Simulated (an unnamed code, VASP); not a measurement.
**KCl: VASP beside the unnamed code**

The input INCAR:

```
SYSTEM = KCl
PREC     = Accurate       ! precision mode
ENCUT    = 520            ! plane-wave cutoff, eV
EDIFF    = 1E-6           ! SCF threshold, eV
ISMEAR   = 0              ! smearing method
SIGMA    = 0.01           ! smearing width, eV
LREAL    = .False.        ! projectors in reciprocal space
LASPH    = .True.         ! aspherical terms in the spheres
NELM     = 100            ! most SCF steps
ALGO     = Normal         ! electronic algorithm
ISIF     = 2              ! what is computed and relaxed
LWAVE    = .False.        ! write WAVECAR
LCHARG   = .True.         ! write CHGCAR
GGA      = CA             ! functional
LELF     = .True.         ! ELF
LVHAR    = .True.       
NBANDS   = 15             ! bands
```

File KPOINTS:

```
Automatic mesh
0
Gamma
  6 6 6
  0 0 0
```

Contents of POSCAR:

```
KCl
1.0
    0.0000000000      3.0545309324      3.0545309324
    3.0545309324      0.0000000000      3.0545309324
    3.0545309324      3.0545309324      0.0000000000
K Cl
1 1
Direct
    0.0000000000      0.0000000000      0.0000000000
    0.5000000000      0.5000000000      0.5000000000
```

Input for the unnamed code:

```yaml
crystal:
  lattice:
    - [0.0, 3.05453093236, 3.05453093236]
    - [3.05453093236, 0.0, 3.05453093236]
    - [3.05453093236, 3.05453093236, 0.0]
  atoms:
    - { symbol: K, position: [0.0, 0.0, 0.0] }
    - { symbol: Cl, position: [0.5, 0.5, 0.5] }
kpoints:
  mp_grid: { grid: [6, 6, 6] }
scf:
  occupations: { method: fixed }
  convergence: { dr2_threshold: 1.0e-10 }
hamiltonian:
  xc: lda
  pseudopotentials: { kind: all_electron, lapw: { basis_error: 0.0005 } }
output:
  forces: true
  stress: true
  eigenstates:
    kpoints:
      - [0.0, 0.0, 0.0]
      - [-0.5, 0.0, -0.5]
      - [0.0, -0.5, -0.5]
      - [-0.5, -0.5, 0.0]
      - [-0.5, 0.0, 0.0]
      - [0.0, -0.5, 0.0]
      - [0.0, 0.0, -0.5]
      - [-0.5, -0.5, -0.5]
  eigenvalues: true
```

Alike in both runs: task single point; functional LDA; k mesh 6 × 6 × 6; no spin polarisation.

```csv
,VASP,unnamed code
version,VASP 6.6.1,unnamed code
potentials or method,"VASP PAW LDA potentials, release 64 (K_sv, Cl), cutoff 520 eV","all-electron LAPW, scalar-relativistic"
occupations,"gaussian, width 0.01 eV",fixed
```

The unnamed code gave:

* gap on the k mesh at the Fermi level (eV): 5.05
* pressure (GPa): -0.4

Question: Estimate VASP's values.

Answer: gap on the k mesh at the Fermi level (eV): 5.06; pressure (GPa): -0.3.

LDA's correlation is that of Perdew and Zunger in VASP and of Perdew and Wang (1992) in the unnamed code. The unnamed code ran all-electron here, and VASP with PAW potentials.

How long it took:

|  | VASP | unnamed code |
| --- | --- | --- |
| wall time | not given | 2.5 s |
| run on | 1 core | 1 thread |
| processor | Intel Xeon Platinum 8488C (Sapphire Rapids) | Intel Xeon Platinum 8488C (Sapphire Rapids) |
| launch command | `mpirun -np 1 vasp_std > vasp.out` | `dft run input.yaml --threads 1 --pin off --max-ram 3072MiB --backend cpu --events-out ev --progress --plain --runs-dir out` |

Each time is that of a single run on a shared host, so it is rough. A run may also have computed things that aren't shown. The unnamed code was a development build. These times show the scale of the cost.
